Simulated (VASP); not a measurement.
Runs of VASP 6.6.1 on Sn. The cells are those of the table. 

```tsv
cell	further INCAR settings	gap on the mesh (eV)	pressure (GPa)	largest force (eV/Å)
a = 3.406, b = 3.406, c = 11.620 Å, angles 95.9, 76.8, 119.1°, 4 atoms	ALGO = Fast; EDIFF = 1e-06; NBANDS = 36	none	-3.6	0.17
a = 3.406, b = 3.406, c = 12.148 Å, angles 103.7, 69.1, 119.1°, 4 atoms	ALGO = Fast; EDIFF = 1e-07; NBANDS = 36	none	(a)	0.62
a = 3.406, b = 3.406, c = 11.534 Å, angles 98.9, 79.7, 119.1°, 4 atoms	ALGO = Fast; EDIFF = 1e-07; NBANDS = 36	none	-3.7	0.04
a = 3.406, b = 3.406, c = 11.397 Å, angles 90.4, 83.8, 119.1°, 4 atoms	ALGO = Fast; EDIFF = 1e-06; NBANDS = 36	none	-3.5	0.27
```

Alike in all rows: task single point; level PBEsol; potentials or basis VASP PAW PBE potentials, release 64 (Sn_d); no spin polarisation; k mesh 16 × 16 × 4; cutoff (eV) 520; smearing gaussian 0.15 eV.

**Question.** Fill in the values left out.

**Answer.** (a) -3.2.

Caveats: the cell stands under tension; the PAW data sets were made with another functional, which shifts forces and pressure a little; spin-orbit coupling is left out, which moves the levels of the heavy elements.

A k mesh can miss the band edges, and the runs leave out spin-orbit coupling on Sn.

A gap of «none» marks levels without a gap at the run's occupations.

Timing: 4 timed runs behind this (PBEsol single point; inputs of 4 atoms) took 8.9 to 16 min of wall time each, on 4 MPI ranks of virtual AMD Turin. Launch command: `mpirun -np 4 vasp_std > vasp.out`. The hosts were shared with other jobs, which can slow a run.
